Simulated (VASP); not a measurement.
# Ba (P4/mmm) in VASP: notebook

Ba is run at these levels: BLYP+D3(BJ), PBEsol, r2SCAN; tasks: single point.

All numbers are computed with VASP 6.6.1; they aren't measurements. Logs are shortened: lines on timing, memory, paths and dates and some standing lists are left out, and cuts for length are marked.

**1. The cell of the first run**

The typed cell holds 1 atom: a = 3.811 Å, b = 3.811 Å, c = 3.813 Å, α = 90.00°, β = 90.00°, γ = 90.00°.

This isn't the form of Ba at room conditions, which is bcc.

**2. Single point, BLYP+D3(BJ)**

INCAR reads:

```
AGGAC = 1.0
AGGAX = 1.0
ALDAC = 0.0
ALDAX = 1.0
ALGO = Normal
EDIFF = 1E-6
ENCUT = 520
GGA = B5
ISIF = 2
ISMEAR = -1
IVDW = 12
LASPH = T
LCHARG = F
LREAL = F
LWAVE = F
NBANDS = 11
NELM = 80
PREC = Accurate
SIGMA = 0.1
VDW_A1 = 0.4298
VDW_A2 = 4.2359
VDW_S6 = 1.0
VDW_S8 = 2.6996
```

KPOINTS reads:

```
k-points
0
Gamma
  8 8 9
```

POSCAR reads:

```
Ba
1.0
    3.8114521364      0.0000000000      0.0000000000
    0.0000000000      3.8114521364      0.0000000000
    0.0000000000      0.0000000000      3.8133778869
Ba
1
Direct
    0.5000000000      0.5000000000      0.5000000000
```

Potentials or basis: VASP PAW PBE potentials, release 64 (Ba_sv).

Launch:

```console
$ cat potpaw_PBE.64/Ba_sv/POTCAR > POTCAR
$ mpirun -np 1 vasp_std > vasp.out
```

OUTCAR:

```text
EDIFF = 1E-6
   ENCUT = 520
   GGA = B5
   ISIF = 2
   ISMEAR = -1
   IVDW = 12
   LASPH = T
   LREAL = F
   NELM = 80
   PREC = Accurate
 IVDW          = 12

 ion  position               nearest neighbor table
   1  0.500  0.500  0.500-

  LATTYP: Found a simple tetragonal cell.
 ALAT       =     3.8114521364
 C/A-ratio  =     1.0005052538

  Lattice vectors:

 A1 = (   3.8114521364,   0.0000000000,   0.0000000000)
 A2 = (   0.0000000000,   3.8114521364,   0.0000000000)
 A3 = (   0.0000000000,   0.0000000000,   3.8133778869)

Analysis of symmetry for initial positions (statically):
=====================================================================
 Subroutine PRICEL returns:
 Original cell was already a primitive cell.

 Routine SETGRP: Setting up the symmetry group for a
 simple tetragonal supercell.

 Subroutine GETGRP returns: Found 16 space group operations
 (whereof 16 operations were pure point group operations)
 out of a pool of 16 trial point group operations.

The static configuration has the point symmetry D_4h.

Analysis of symmetry for dynamics (positions and initial velocities):
=====================================================================
 Subroutine PRICEL returns:
 Original cell was already a primitive cell.

 Routine SETGRP: Setting up the symmetry group for a
 simple tetragonal supercell.

 Subroutine GETGRP returns: Found 16 space group operations
 (whereof 16 operations were pure point group operations)
 out of a pool of 16 trial point group operations.

The dynamic configuration has the point symmetry D_4h.

 Subroutine INISYM returns: Found 16 space group operations
 (whereof 16 operations are pure point group operations),
 and found     1 'primitive' translations

----------------------------------------------------------------------------------------

                                     Primitive cell

  volume of cell :      55.3976

  direct lattice vectors                    reciprocal lattice vectors
     3.811452136  0.000000000  0.000000000     0.262367193  0.000000000  0.000000000
     0.000000000  3.811452136  0.000000000     0.000000000  0.262367193  0.000000000
     0.000000000  0.000000000  3.813377887     0.000000000  0.000000000  0.262234698

  length of vectors
     3.811452136  3.811452136  3.813377887     0.262367193  0.262367193  0.262234698

  position of ions in fractional coordinates (direct lattice)
     0.500000000  0.500000000  0.500000000

  ion indices of the primitive-cell ions
   primitive index   ion index
                 1           1

----------------------------------------------------------------------------------------

 KPOINTS: k-points

Automatic generation of k-mesh.
 Grid dimensions read from file:
 generate k-points for:    8    8    9

 Generating k-lattice:

  Cartesian coordinates                     Fractional coordinates (reciprocal lattice)
     0.032795899  0.000000000  0.000000000     0.125000000  0.000000000  0.000000000
     0.000000000  0.032795899  0.000000000     0.000000000  0.125000000  0.000000000
     0.000000000  0.000000000  0.029137189     0.000000000  0.000000000  0.111111111

  Length of vectors
     0.032795899  0.032795899  0.029137189

  Shift w.r.t. Gamma in fractional coordinates (k-lattice)
     0.000000000  0.000000000  0.000000000

 Subroutine IBZKPT returns following result:
 ===========================================

 Found     75 irreducible k-points:

 Following reciprocal coordinates:
            Coordinates               Weight
  0.000000  0.000000  0.000000      1.000000
  0.125000  0.000000  0.000000      4.000000
  0.250000  0.000000  0.000000      4.000000
  0.375000  0.000000  0.000000      4.000000
  0.500000  0.000000  0.000000      2.000000
  0.125000  0.125000  0.000000      4.000000
[... 16 lines left out ...]
  0.375000  0.125000  0.111111     16.000000
  0.500000  0.125000  0.111111      8.000000
 [... further k-points ...]
   k-points           NKPTS =     75   k-points in BZ     NKDIM =     75   number of bands    NBANDS=     11
   number of dos      NEDOS =    301   number of ions     NIONS =      1
   total plane-waves  NPLWV =  21952
   dimension x,y,z NGX =    28 NGY =   28 NGZ =   28
   dimension x,y,z NGXF=    56 NGYF=   56 NGZF=   56
   ions per type =               1
   NGX,Y,Z   is equivalent  to a cutoff of  12.21, 12.21, 12.21 a.u.
   NGXF,Y,Z  is equivalent  to a cutoff of  24.43, 24.43, 24.41 a.u.
 SYSTEM =  unknown system
   PREC   = accura    normal or accurate (medium, high low for compatibility)
   ISTART =      0    job   : 0-new  1-cont  2-samecut
   ICHARG =      2    charge: 1-file 2-atom 10-const
   ISPIN  =      1    spin polarized calculation?
   LNONCOLLINEAR =      F non collinear calculations
   LSORBIT =      F    spin-orbit coupling
   LASPH  =      T    aspherical Exc in radial PAW
   ENCUT  =  520.0 eV  38.22 Ry    6.18 a.u.   7.09  7.09  7.09*2*pi/ulx,y,z
   NELM   =     80;   NELMIN=  2; NELMDL= -5     # of ELM steps
   EDIFF  = 0.1E-05   stopping-criterion for ELM
   LREAL  =      F    real-space projection
   EDIFFG = 0.1E-04   stopping-criterion for IOM
   NSW    =      0    number of steps for IOM
   IBRION =     -1    ionic relax: 0-MD 1-quasi-New 2-CG
   NFREE  =      0    steps in history (QN), initial steepest desc. (CG)
   ISIF   =      2    stress and relaxation
   ISYM   =      2    0-nonsym 1-usesym 2-fastsym
   POTIM  = 0.5000    time-step for ionic-motion
   TEBEG  =    0.0;   TEEND  =   0.0 temperature during run
   PSTRESS=    0.0 pullay stress
   NELECT =      10.0000    total number of electrons
   NUPDOWN=      -1.0000    fix difference up-down
   EMIN   =  10.00;   EMAX   =-10.00  energy-range for DOS
   EFERMI =   0.00;   METHOD = LEGACY
   ISMEAR =    -1;   SIGMA  =   0.10  broadening in eV -4-tet -1-fermi 0-gaus
   EFERMI_NEDOS =   21; number of points for ismear=-14 and -15
   IALGO  =     38    algorithm
   IMIX   =      4    mixing-type and parameters
     AMIX     =   0.40;   BMIX     =  1.00
     AMIX_MAG =   1.60;   BMIX_MAG =  1.00
  volume/ion in A,a.u.               =      55.40       373.84
  Fermi-wavevector in a.u.,A,eV,Ry     =   0.925219  1.748410 11.646999  0.856030
  Thomas-Fermi vector in A             =   2.051050
   LORBIT       =      0    0 simple, 1 ext, 2 COOP (PROOUT), +10 PAW based schemes
   GGA     = B5    functional components
   LHFCALC =     F    Hartree Fock is set to
   AEXX    =    0.0000 exact exchange contribution
   IVDW    =    12    specifies the selected vdW correction
   LEPSILON=     F    determine dielectric tensor
   LRPA    =     F    only Hartree local field effects (RPA)
 non-spin polarized calculation
  energy-cutoff  :      520.00
  volume of cell :       55.40
 maximum number of plane-waves:      1506
   NGX = 15   NGY = 15   NGZ = 15

 number of electron      10.0000001 magnetization

 Free energy of the ion-electron system (eV)
  ---------------------------------------------------
  ext. energy  EPLUGINS =         0.00000000
  ---------------------------------------------------
  free energy    TOTEN  =        -0.89525032 eV

  energy without entropy =       -0.85527057  energy(sigma->0) =       -0.87526044

 E-fermi :   2.5057     XC(G=0):  -7.3240

 val. band max:        2.4953574094   @ k =   0.0000   0.0000   0.1111
 cond. band min:       2.5103960503   @ k =   0.1250   0.0000   0.0000
 fundamental gap:      0.0150386410
 Fermi energy:         2.5056992422

 k-point     1 :       0.0000    0.0000    0.0000
  band No.  band energies     occupation
      1     -26.5743      2.00000
      2     -11.3539      2.00000
      3     -11.3514      2.00000
      4     -11.3514      2.00000
      5      -0.0006      2.00000
      6       2.4324      1.35090
      7       2.4338      1.34476
      8       7.7161      0.00000
      9       7.7161      0.00000
     10       7.7207      0.00000
     11      10.7858      0.00000

 k-point     2 :       0.1250    0.0000    0.0000
  band No.  band energies     occupation
      1     -26.5615      2.00000
      2     -11.5057      2.00000
      3     -11.3406      2.00000
      4     -11.3381      2.00000
      5       0.2562      2.00000
      6       2.5104      0.97652
      7       2.7324      0.18786
      8       7.1078      0.00000
      9       7.1129      0.00000
     10       7.7574      0.00000
     11       9.8455      0.00000

 k-point     3 :       0.2500    0.0000    0.0000
  band No.  band energies     occupation
      1     -26.5302      2.00000
      2     -11.8545      2.00000
      3     -11.3082      2.00000
      4     -11.3057      2.00000
      5       0.8619      2.00000
      6       2.7132      0.22313
      7       3.4545      0.00015
      8       6.1415      0.00000
      9       6.1470      0.00000
     10       7.8608      0.00000
     11       8.7505      0.00000

 k-point     4 :       0.3750    0.0000    0.0000
  band No.  band energies     occupation
      1     -26.4985      2.00000
      2     -12.1755      2.00000
      3     -11.2753      2.00000
      4     -11.2729      2.00000
      5       1.5494      1.99986
      6       2.9434      0.02481
      7       3.8310      0.00000
      8       5.4500      0.00000
      9       5.4557      0.00000
     10       7.9698      0.00000
     11       8.9572      0.00000

 k-point     5 :       0.5000    0.0000    0.0000
  band No.  band energies     occupation
      1     -26.4852      2.00000
      2     -12.3017      2.00000
      3     -11.2616      2.00000
      4     -11.2592      2.00000
      5       1.9346      1.99340
      6       3.0492      0.00868
      7       3.7028      0.00001
      8       5.2058      0.00000
      9       5.2116      0.00000
     10       8.0168      0.00000
     11       9.8757      0.00000
[... 211 lines left out ...]
 k-point    21 :       0.1250    0.1250    0.1111
  band No.  band energies     occupation
      1     -26.5386      2.00000
      2     -11.4913      2.00000
      3     -11.4707      2.00000
      4     -11.4455      2.00000
      5       0.7180      2.00000
      6       2.9296      0.02842
      7       2.9767      0.01785
      8       6.3721      0.00000
      9       6.6759      0.00000
     10       6.7646      0.00000
     11      10.8785      0.00000

 k-point    22 :       0.2500    0.1250    0.1111
  band No.  band energies     occupation
      1     -26.5075      2.00000
      2     -11.8239      2.00000
      3     -11.4451      2.00000
      4     -11.4118      2.00000
      5       1.3033      1.99999
      6       3.1380      0.00358
      7       3.6132      0.00003
      8       5.6129      0.00000
      9       5.7323      0.00000
     10       6.8404      0.00000
     11       9.8033      0.00000

 k-point    23 :       0.3750    0.1250    0.1111
  band No.  band energies     occupation
      1     -26.4761      2.00000
      2     -12.1404      2.00000
      3     -11.4093      2.00000
      4     -11.3768      2.00000
      5       1.9811      1.98952
      6       3.3752      0.00033
      7       3.5010      0.00010
      8       4.8673      0.00000
      9       6.0311      0.00000
     10       7.0046      0.00000
     11       9.4426      0.00000

 k-point    24 :       0.5000    0.1250    0.1111
  band No.  band energies     occupation
      1     -26.4629      2.00000
      2     -12.2650      2.00000
      3     -11.3942      2.00000
      4     -11.3622      2.00000
      5       2.5176      0.94058
      6       2.9851      0.01642
      7       3.5225      0.00008
      8       4.5653      0.00000
      9       6.3162      0.00000
     10       7.0792      0.00000
     11      10.0240      0.00000

 [... further k-points ...]

------------------------ aborting loop because EDIFF is reached ----------------------------------------

 Edisp (eV)   -0.59620

 E8    (eV) :    -0.4949

  FORCE on cell =-STRESS in cart. coord.  units (eV):
  Direction    XX          YY          ZZ          XY          YZ          ZX
  --------------------------------------------------------------------------------------
  -------------------------------------------------------------------------------------
  Total       0.07510     0.07510     0.07652     0.00000     0.00000     0.00000
  in kB       2.17205     2.17205     2.21307     0.00000     0.00000     0.00000
  external pressure =        2.19 kB  Pullay stress =        0.00 kB

 VOLUME and BASIS-vectors are now :
 -----------------------------------------------------------------------------
  energy-cutoff  :      520.00
  volume of cell :       55.40
      direct lattice vectors                 reciprocal lattice vectors
     3.811452136  0.000000000  0.000000000     0.262367193  0.000000000  0.000000000
     0.000000000  3.811452136  0.000000000     0.000000000  0.262367193  0.000000000
     0.000000000  0.000000000  3.813377887     0.000000000  0.000000000  0.262234698

 POSITION                                       TOTAL-FORCE (eV/Angst)
 -----------------------------------------------------------------------------------
      1.90573      1.90573      1.90669         0.000000      0.000000      0.000000
 -----------------------------------------------------------------------------------
    total drift:                                0.000000      0.000000      0.000000

  FREE ENERGIE OF THE ION-ELECTRON SYSTEM (eV)
  ---------------------------------------------------
  free  energy   TOTEN  =        -1.4914515759 eV

  energy  without entropy=       -1.4514718233  energy(sigma->0) =       -1.47146170
```

Run time: 14 s. Hardware: 1 thread of Intel Xeon 6975P-C (Granite Rapids), shared host; peak memory 0.19 GiB.

What came out:

* Free energy: -1.4915 eV
* Pressure: 0.2 GPa
* Band gap on the k mesh: zero (bands 5 and 6 overlap by 0.13 eV)
* Dispersion energy per atom: -0.596 eV

Levels at points of the mesh, in eV from the Fermi level:
```tsv
k point	band 1	band 2	band 3	band 4	band 5	band 6	band 7	band 8	band 9	band 10
(0.00, 0.00, 0.00)	-29.08	-13.86	-13.86	-13.86	-2.51	-0.07	-0.07	5.21	5.21	5.22
(0.50, 0.00, 0.00)	-28.99	-14.81	-13.77	-13.76	-0.57	0.54	1.20	2.70	2.71	5.51
(0.50, 0.50, 0.00)	-28.90	-14.66	-14.66	-13.68	-1.19	0.77	3.25	3.25	4.00	4.00
```

Caveat: the PAW data sets were made with another functional, which shifts forces and pressure a little; spin-orbit coupling is left out, which moves the levels of the heavy elements.

**3. Single point, PBEsol**

INCAR reads:

```
PREC = Accurate ; ENCUT = 520
EDIFF = 1E-6 ; ISMEAR = -1
SIGMA = 0.1 ; LREAL = False
LASPH = True ; NELM = 60
ALGO = Normal ; ISIF = 2
LWAVE = False ; LCHARG = False
GGA = PS ; NBANDS = 11
```

KPOINTS reads:

```
Automatic mesh
0
Gamma
  8 8 9
```

POSCAR reads:

```
Ba
1.0
    3.8123687707      0.0000000000      0.0000000000
    0.0000000000      3.8123687707      0.0000000000
    0.0000000000      0.0000000000      3.8102335523
Ba
1
Direct
    0.5000000000      0.5000000000      0.5000000000
```

Potentials or basis: VASP PAW PBE potentials, release 64 (Ba_sv).

Launch:

```console
$ cat potpaw_PBE.64/Ba_sv/POTCAR > POTCAR
$ mpirun -np 1 vasp_std > vasp.out
```

Run time: 9.4 s. Hardware: 1 thread of Intel Xeon 6975P-C (Granite Rapids), shared host; peak memory 0.18 GiB.

The run converged. Its results:

```
Free energy            : -1.8609 eV
Pressure               : 0.2 GPa
Band gap on the k mesh : zero (bands 5 and 6 overlap by 0.04 eV)
```

Levels at points of the mesh, in eV from the Fermi level:
```
           k point  band 3  band 4  band 5  band 6  band 7  band 8
(0.00, 0.00, 0.00)  -13.70  -13.69   -2.60   -0.05   -0.05    5.45
(0.50, 0.00, 0.00)  -13.60  -13.60   -0.63    0.58    1.08    2.85
(0.50, 0.50, 0.00)  -14.51  -13.51   -1.18    0.79    3.42    3.42
```

Caveat: the PAW data sets were made with another functional, which shifts forces and pressure a little; spin-orbit coupling is left out, which moves the levels of the heavy elements.

**4. Single point, r2SCAN**

This run uses another cell than the first one, of 59.66 Å³/atom.

POSCAR reads:

```
Ba
1.0
    3.9069185986      0.0000000000      0.0000000000
    0.0000000000      3.9069185986      0.0000000000
    0.0000000000      0.0000000000      3.9083386311
Ba
1
Direct
    0.5000000000      0.5000000000      0.5000000000
```

INCAR.step1 reads:

```
SYSTEM = Ba
  ALGO = Normal
  EDIFF = 1E-4
  ENCUT = 520
  GGA = PE
  ISMEAR = -1
  LASPH = .TRUE.
  LCHARG = .FALSE.
  LREAL = .FALSE.
  LWAVE = .TRUE.
  NBANDS = 11
  NELM = 100
  PREC = Accurate
  SIGMA = 0.1
```

INCAR.step2 reads:

```
SYSTEM = Ba
  ALGO = Normal
  EDIFF = 1E-6
  ENCUT = 520
  ISIF = 2
  ISMEAR = -1
  ISTART = 1
  LASPH = .TRUE.
  LCHARG = .FALSE.
  LMIXTAU = .TRUE.
  LREAL = .FALSE.
  LWAVE = .FALSE.
  METAGGA = R2SCAN
  NBANDS = 11
  NELM = 100
  PREC = Accurate
  SIGMA = 0.1
```

KPOINTS reads:

```
k-points
0
G
  8 8 9
  0 0 0
```

Potentials or basis: VASP PAW PBE potentials, release 64 (Ba_sv).

Launch:

```console
$ cat potpaw_PBE.64/Ba_sv/POTCAR > POTCAR
$ cp INCAR.step1 INCAR
$ mpirun -np 1 vasp_std > vasp.out
$ cp INCAR.step2 INCAR
$ mpirun -np 1 vasp_std > vasp.out
```

OUTCAR:

```text
SYSTEM = Ba
   EDIFF = 1E-6
   ENCUT = 520
   ISIF = 2
   ISMEAR = -1
   ISTART = 1
   LASPH = .TRUE.
   LREAL = .FALSE.
   METAGGA = R2SCAN
   NELM = 100
   PREC = Accurate

 ion  position               nearest neighbor table
   1  0.500  0.500  0.500-

  LATTYP: Found a simple tetragonal cell.
 ALAT       =     3.9069185986
 C/A-ratio  =     1.0003634661

  Lattice vectors:

 A1 = (   3.9069185986,   0.0000000000,   0.0000000000)
 A2 = (   0.0000000000,   3.9069185986,   0.0000000000)
 A3 = (   0.0000000000,   0.0000000000,   3.9083386311)
[... 515 lines left out ...]

 [... further k-points ...]

------------------------ aborting loop because EDIFF is reached ----------------------------------------

  FORCE on cell =-STRESS in cart. coord.  units (eV):
  Direction    XX          YY          ZZ          XY          YZ          ZX
  --------------------------------------------------------------------------------------
  -------------------------------------------------------------------------------------
  Total        0.0600950      0.0600950      0.0604820      0.0000000      0.0000000      0.0000000
  in kB        1.6139421      1.6139421      1.6243371      0.0000000      0.0000000      0.0000000
  external PRESSURE =       1.6174071 kB  Pullay stress =       0.0000000 kB

 VOLUME and BASIS-vectors are now :
 -----------------------------------------------------------------------------
  energy-cutoff  :      520.00
  volume of cell :       59.66
      direct lattice vectors                 reciprocal lattice vectors
     3.906918599  0.000000000  0.000000000     0.255956190  0.000000000  0.000000000
     0.000000000  3.906918599  0.000000000     0.000000000  0.255956190  0.000000000
     0.000000000  0.000000000  3.908338631     0.000000000  0.000000000  0.255863193

 POSITION                                       TOTAL-FORCE (eV/Angst)
 -----------------------------------------------------------------------------------
      1.95346      1.95346      1.95417         0.000000      0.000000      0.000000
 -----------------------------------------------------------------------------------
    total drift:                                0.000000      0.000000      0.000000

  FREE ENERGIE OF THE ION-ELECTRON SYSTEM (eV)
  ---------------------------------------------------
  free  energy   TOTEN  =       -26.1906977781 eV

  energy  without entropy=      -26.1675921335  energy(sigma->0) =      -26.17914496
```

Run time: 55 s. Hardware: 1 thread of Intel Xeon 6975P-C (Granite Rapids), shared host; peak memory 0.19 GiB.

What came out:

- Free energy: -26.1907 eV
- Pressure: 0.2 GPa
- Band gap on the k mesh: zero (bands 5 and 6 overlap by 0.04 eV)

Caveat: the PAW data sets were made with another functional, which shifts forces and pressure a little; spin-orbit coupling is left out, which moves the levels of the heavy elements.

**5. Overview**

| level | cell | gap on the mesh (eV) | pressure (GPa) |
| --- | --- | --- | --- |
| BLYP+D3(BJ) | a = 3.811, b = 3.811, c = 3.813 Å, 1 atom | none | 0.2 |
| PBEsol | a = 3.812, b = 3.812, c = 3.810 Å, 1 atom | none | 0.2 |
| r2SCAN | a = 3.907, b = 3.907, c = 3.908 Å, 1 atom | none | 0.2 |

Alike in all rows: task single point; potentials or basis VASP PAW PBE potentials, release 64 (Ba_sv); no spin polarisation; k mesh 8 × 8 × 9; cutoff (eV) 520; smearing fermi-dirac 0.1 eV.

Caveats: the PAW data sets were made with another functional, which shifts forces and pressure a little; spin-orbit coupling is left out, which moves the levels of the heavy elements.

Total energies depend on the potentials used, so only differences within one code and one set of settings carry meaning.

The gap in the log of VASP goes by the Fermi energy; the results here count the filled bands.